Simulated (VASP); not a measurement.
# C (P6_3mc) in VASP: further runs

Runs on C. Level: PBE. Tasks: single point.

All numbers are computed with VASP 6.6.1; they aren't measurements. Logs are shortened: lines on timing, memory, paths and dates and some standing lists are left out, and cuts for length are marked.

### 1 The cell of the first run

The structure is hexagonal, space group P6_3mc (No. 186). Conventional cell: a = 2.467 Å, b = 2.467 Å, c = 26.791 Å, α = 90.00°, β = 90.00°, γ = 120.00°. C (site symmetry 3m) has 3 C at 1.42 Å within 1.9 Å. Within 1.9 Å of C (site symmetry 3m) lie 3 C at 1.42 Å. C (site symmetry 3m) has 3 C at 1.42 Å within 1.9 Å. Within 1.9 Å of C (site symmetry 3m) lie 3 C at 1.42 Å. Within 1.9 Å of C (site symmetry 3m) lie 3 C at 1.42 Å. C (site symmetry 3m) has 3 C at 1.42 Å within 1.9 Å.

### 2 Single point, PBE

Input file INCAR:

```
SYSTEM = C
ALGO = Normal
EDIFF = 1E-7
ENCUT = 520
GGA = PE
ISIF = 2
ISMEAR = -1
LASPH = .TRUE.
LCHARG = .TRUE.
LELF = .TRUE.
LREAL = .FALSE.
LVHAR = .TRUE.
LWAVE = .FALSE.
NBANDS = 36
NELM = 100
PREC = Accurate
SIGMA = 0.15
```

Input file KPOINTS:

```
k-points
0
G
  18 18 2
  0 0 0
```

Input file POSCAR:

```
C
1.0
    2.4665338276      0.0000000000      0.0000000000
   -1.2332669138      2.1360809540      0.0000000000
    0.0000000000      0.0000000000     26.7908382331
C
12
Direct
    0.6666666667      0.3333333333      0.9509008180
    0.6666666667      0.3333333333      0.4509014876
    0.6666666667      0.3333333333      0.7805897692
    0.6666666667      0.3333333333      0.2805903053
    0.0000000000      0.0000000000      0.6155088692
    0.3333333333      0.6666666667      0.2805897692
    0.0000000000      0.0000000000      0.1155088692
    0.6666666667      0.3333333333      0.6155087407
    0.3333333333      0.6666666667      0.7805903053
    0.3333333333      0.6666666667      0.1155087407
    0.3333333333      0.6666666667      0.4509008180
    0.3333333333      0.6666666667      0.9509014876
```

Potentials or basis: VASP PAW PBE potentials, release 64 (C).

On the command line:

```console
> cat potpaw_PBE.64/C/POTCAR > POTCAR
> mpirun -np 1 vasp_std > vasp.out
```

OUTCAR:

```text
SYSTEM = C
   EDIFF = 1E-7
   ENCUT = 520
   GGA = PE
   ISIF = 2
   ISMEAR = -1
   LASPH = .TRUE.
   LREAL = .FALSE.
   NELM = 100
   PREC = Accurate

 ion  position               nearest neighbor table
   1  0.667  0.333  0.951-  12 1.42  12 1.42  12 1.42
   2  0.667  0.333  0.451-  11 1.42  11 1.42  11 1.42
   3  0.667  0.333  0.781-   9 1.42   9 1.42   9 1.42
   4  0.667  0.333  0.281-   6 1.42   6 1.42   6 1.42
   5  0.000  0.000  0.616-   8 1.42   8 1.42   8 1.42
   6  0.333  0.667  0.281-   4 1.42   4 1.42   4 1.42
   7  0.000  0.000  0.116-  10 1.42  10 1.42  10 1.42
   8  0.667  0.333  0.616-   5 1.42   5 1.42   5 1.42
   9  0.333  0.667  0.781-   3 1.42   3 1.42   3 1.42
  10  0.333  0.667  0.116-   7 1.42   7 1.42   7 1.42
  11  0.333  0.667  0.451-   2 1.42   2 1.42   2 1.42
  12  0.333  0.667  0.951-   1 1.42   1 1.42   1 1.42

  LATTYP: Found a hexagonal cell.
 ALAT       =     2.4665338276
 C/A-ratio  =    10.8617355794

  Lattice vectors:

 A1 = (   2.4665338276,   0.0000000000,   0.0000000000)
 A2 = (  -1.2332669138,   2.1360809540,   0.0000000000)
 A3 = (   0.0000000000,   0.0000000000,  26.7908382331)

Analysis of symmetry for initial positions (statically):
=====================================================================
 Subroutine PRICEL returns:
 Original cell was already a primitive cell.

 Routine SETGRP: Setting up the symmetry group for a
 hexagonal supercell.

 Subroutine GETGRP returns: Found 12 space group operations
 (whereof  6 operations were pure point group operations)
 out of a pool of 24 trial point group operations.

The static configuration has the point symmetry C_3v.
 The point group associated with its full space group is C_6v.

Analysis of symmetry for dynamics (positions and initial velocities):
=====================================================================
 Subroutine PRICEL returns:
 Original cell was already a primitive cell.

 Routine SETGRP: Setting up the symmetry group for a
 hexagonal supercell.

 Subroutine GETGRP returns: Found 12 space group operations
 (whereof  6 operations were pure point group operations)
 out of a pool of 24 trial point group operations.

The dynamic configuration has the point symmetry C_3v.
 The point group associated with its full space group is C_6v.

 Subroutine INISYM returns: Found 12 space group operations
 (whereof  6 operations are pure point group operations),
 and found     1 'primitive' translations

----------------------------------------------------------------------------------------

                                     Primitive cell

  volume of cell :     141.1533

  direct lattice vectors                    reciprocal lattice vectors
     2.466533828  0.000000000  0.000000000     0.405427239  0.234073526  0.000000000
    -1.233266914  2.136080954  0.000000000     0.000000000  0.468147051  0.000000000
     0.000000000  0.000000000 26.790838233     0.000000000  0.000000000  0.037326193

  length of vectors
     2.466533828  2.466533828 26.790838233     0.468147051  0.468147051  0.037326193

  position of ions in fractional coordinates (direct lattice)
     0.666666667  0.333333333  0.950900818
     0.666666667  0.333333333  0.450901488
     0.666666667  0.333333333  0.780589769
     0.666666667  0.333333333  0.280590305
     0.000000000  0.000000000  0.615508869
     0.333333333  0.666666667  0.280589769
     0.000000000  0.000000000  0.115508869
     0.666666667  0.333333333  0.615508741
     0.333333333  0.666666667  0.780590305
     0.333333333  0.666666667  0.115508741
     0.333333333  0.666666667  0.450900818
     0.333333333  0.666666667  0.950901488

  ion indices of the primitive-cell ions
   primitive index   ion index
                 1           1
                 2           2
                 3           3
                 4           4
                 5           5
                 6           6
                 7           7
                 8           8
                 9           9
                10          10
                11          11
                12          12

----------------------------------------------------------------------------------------

 KPOINTS: k-points

Automatic generation of k-mesh.
 Grid dimensions read from file:
 generate k-points for:   18   18    2

 Generating k-lattice:

  Cartesian coordinates                     Fractional coordinates (reciprocal lattice)
     0.022523736  0.013004085  0.000000000     0.055555556 -0.000000000  0.000000000
     0.000000000  0.026008170  0.000000000     0.000000000  0.055555556  0.000000000
     0.000000000  0.000000000  0.018663097     0.000000000  0.000000000  0.500000000

  Length of vectors
     0.026008170  0.026008170  0.018663097

  Shift w.r.t. Gamma in fractional coordinates (k-lattice)
     0.000000000  0.000000000  0.000000000

 Subroutine IBZKPT returns following result:
 ===========================================

 Found     74 irreducible k-points:

 Following reciprocal coordinates:
            Coordinates               Weight
  0.000000  0.000000  0.000000      1.000000
  0.055556  0.000000  0.000000      6.000000
  0.111111  0.000000  0.000000      6.000000
  0.166667  0.000000  0.000000      6.000000
  0.222222  0.000000  0.000000      6.000000
  0.277778  0.000000  0.000000      6.000000
[... 16 lines left out ...]
  0.333333  0.111111  0.000000     12.000000
  0.388889  0.111111  0.000000     12.000000
 [... further k-points ...]
   k-points           NKPTS =     74   k-points in BZ     NKDIM =     74   number of bands    NBANDS=     36
   number of dos      NEDOS =    301   number of ions     NIONS =     12
   total plane-waves  NPLWV =  64800
   dimension x,y,z NGX =    18 NGY =   18 NGZ =  200
   dimension x,y,z NGXF=    36 NGYF=   36 NGZF=  400
   ions per type =              12
   NGX,Y,Z   is equivalent  to a cutoff of  12.13, 12.13, 12.41 a.u.
   NGXF,Y,Z  is equivalent  to a cutoff of  24.26, 24.26, 24.82 a.u.
 SYSTEM =  C
   PREC   = accura    normal or accurate (medium, high low for compatibility)
   ISTART =      0    job   : 0-new  1-cont  2-samecut
   ICHARG =      2    charge: 1-file 2-atom 10-const
   ISPIN  =      1    spin polarized calculation?
   LNONCOLLINEAR =      F non collinear calculations
   LSORBIT =      F    spin-orbit coupling
   LASPH  =      T    aspherical Exc in radial PAW
   ENCUT  =  520.0 eV  38.22 Ry    6.18 a.u.   4.59  4.59 49.81*2*pi/ulx,y,z
   NELM   =    100;   NELMIN=  2; NELMDL= -5     # of ELM steps
   EDIFF  = 0.1E-06   stopping-criterion for ELM
   LREAL  =      F    real-space projection
   EDIFFG = 0.1E-05   stopping-criterion for IOM
   NSW    =      0    number of steps for IOM
   IBRION =     -1    ionic relax: 0-MD 1-quasi-New 2-CG
   NFREE  =      0    steps in history (QN), initial steepest desc. (CG)
   ISIF   =      2    stress and relaxation
   ISYM   =      2    0-nonsym 1-usesym 2-fastsym
   POTIM  = 0.5000    time-step for ionic-motion
   TEBEG  =    0.0;   TEEND  =   0.0 temperature during run
   PSTRESS=    0.0 pullay stress
   NELECT =      48.0000    total number of electrons
   NUPDOWN=      -1.0000    fix difference up-down
   EMIN   =  10.00;   EMAX   =-10.00  energy-range for DOS
   EFERMI =   0.00;   METHOD = LEGACY
   ISMEAR =    -1;   SIGMA  =   0.15  broadening in eV -4-tet -1-fermi 0-gaus
   EFERMI_NEDOS =   21; number of points for ismear=-14 and -15
   IALGO  =     38    algorithm
   IMIX   =      4    mixing-type and parameters
     AMIX     =   0.40;   BMIX     =  1.00
     AMIX_MAG =   1.60;   BMIX_MAG =  1.00
  volume/ion in A,a.u.               =      11.76        79.38
  Fermi-wavevector in a.u.,A,eV,Ry     =   1.142681  2.159353 17.765387  1.305719
  Thomas-Fermi vector in A             =   2.279378
   LORBIT       =      0    0 simple, 1 ext, 2 COOP (PROOUT), +10 PAW based schemes
   GGA     = PE    functional components
   LHFCALC =     F    Hartree Fock is set to
   AEXX    =    0.0000 exact exchange contribution
   IVDW    =     0    specifies the selected vdW correction
   LEPSILON=     F    determine dielectric tensor
   LRPA    =     F    only Hartree local field effects (RPA)
 non-spin polarized calculation
  energy-cutoff  :      520.00
  volume of cell :      141.15
 maximum number of plane-waves:      3856
   NGX =  9   NGY =  9   NGZ = 99

 number of electron      47.9999986 magnetization

 Free energy of the ion-electron system (eV)
  ---------------------------------------------------
  ext. energy  EPLUGINS =         0.00000000
  ---------------------------------------------------
  free energy    TOTEN  =      -110.72426180 eV

  energy without entropy =     -110.70636466  energy(sigma->0) =     -110.71531323

 E-fermi :   2.4749     XC(G=0):  -8.4366

 val. band max:        2.4378163111   @ k =   0.3333   0.3333   0.0000
 cond. band min:       2.4754311528   @ k =   0.3333   0.3333   0.0000
 fundamental gap:      0.0376148417
 Fermi energy:         2.4749174208

 k-point     1 :       0.0000    0.0000    0.0000
  band No.  band energies     occupation
      1     -17.0512      2.00000
      2     -17.0467      2.00000
      3     -17.0442      2.00000
      4     -17.0354      2.00000
      5     -17.0329      2.00000
      6     -17.0284      2.00000
[... 28 lines left out ...]
     35      10.7792      0.00000
     36      10.7798      0.00000

 k-point     2 :       0.0556    0.0000    0.0000
  band No.  band energies     occupation
      1     -16.9782      2.00000
      2     -16.9738      2.00000
      3     -16.9713      2.00000
      4     -16.9625      2.00000
      5     -16.9600      2.00000
      6     -16.9556      2.00000
[... 850 lines left out ...]
 k-point    24 :       0.3889    0.1111    0.0000
  band No.  band energies     occupation
      1     -12.3655      2.00000
      2     -12.3627      2.00000
      3     -12.3613      2.00000
      4     -12.3556      2.00000
      5     -12.3543      2.00000
      6     -12.3514      2.00000
[... 28 lines left out ...]
     35      11.1184      0.00000
     36      11.1299      0.00000

 [... further k-points ...]

------------------------ aborting loop because EDIFF is reached ----------------------------------------

  FORCE on cell =-STRESS in cart. coord.  units (eV):
  Direction    XX          YY          ZZ          XY          YZ          ZX
  --------------------------------------------------------------------------------------
  -------------------------------------------------------------------------------------
  Total        0.4685536      0.4685536     -0.0657459      0.0000000      0.0000000      0.0000000
  in kB        5.3183727      5.3183727     -0.7462568      0.0000000      0.0000000      0.0000000
  external PRESSURE =       3.2968295 kB  Pullay stress =       0.0000000 kB

 VOLUME and BASIS-vectors are now :
 -----------------------------------------------------------------------------
  energy-cutoff  :      520.00
  volume of cell :      141.15
      direct lattice vectors                 reciprocal lattice vectors
     2.466533828  0.000000000  0.000000000     0.405427239  0.234073526  0.000000000
    -1.233266914  2.136080954  0.000000000     0.000000000  0.468147051  0.000000000
     0.000000000  0.000000000 26.790838233     0.000000000  0.000000000  0.037326193

 POSITION                                       TOTAL-FORCE (eV/Angst)
 -----------------------------------------------------------------------------------
      1.23327      0.71203     25.47543        -0.000000     -0.000000     -0.000013
      1.23327      0.71203     12.08003         0.000000      0.000000     -0.000002
      1.23327      0.71203     20.91265        -0.000000     -0.000000     -0.000106
      1.23327      0.71203      7.51725        -0.000000     -0.000000     -0.000004
      0.00000      0.00000     16.49000        -0.000000      0.000000      0.000013
     -0.00000      1.42405      7.51724         0.000000     -0.000000     -0.000106
      0.00000      0.00000      3.09458         0.000000     -0.000000      0.000013
      1.23327      0.71203     16.49000         0.000000      0.000000      0.000112
     -0.00000      1.42405     20.91267         0.000000     -0.000000     -0.000004
     -0.00000      1.42405      3.09458        -0.000000     -0.000000      0.000112
     -0.00000      1.42405     12.08001         0.000000     -0.000000     -0.000013
     -0.00000      1.42405     25.47545        -0.000000     -0.000000     -0.000002
 -----------------------------------------------------------------------------------
    total drift:                               -0.000000     -0.000000      0.001146

  FREE ENERGIE OF THE ION-ELECTRON SYSTEM (eV)
  ---------------------------------------------------
  free  energy   TOTEN  =      -110.7242618029 eV

  energy  without entropy=     -110.7063646621  energy(sigma->0) =     -110.71531323
```

Run time: 4.4 min. Hardware: 1 thread of Intel Xeon Platinum 8488C (Sapphire Rapids), shared host; peak memory 0.39 GiB.

What came out:

| Property | Result |
| --- | --- |
| Free energy | -110.7243 eV |
| Pressure | 0.3 GPa |
| Band gap on the k mesh | zero (filled and empty bands touch) |

Caveat: this functional lacks dispersion, which binds layers or chains, so the pressure and a relaxed spacing across them are unreliable.

(Continued in part 2 of 2.)

The gap in the log of VASP goes by the Fermi energy; the results here count the filled bands.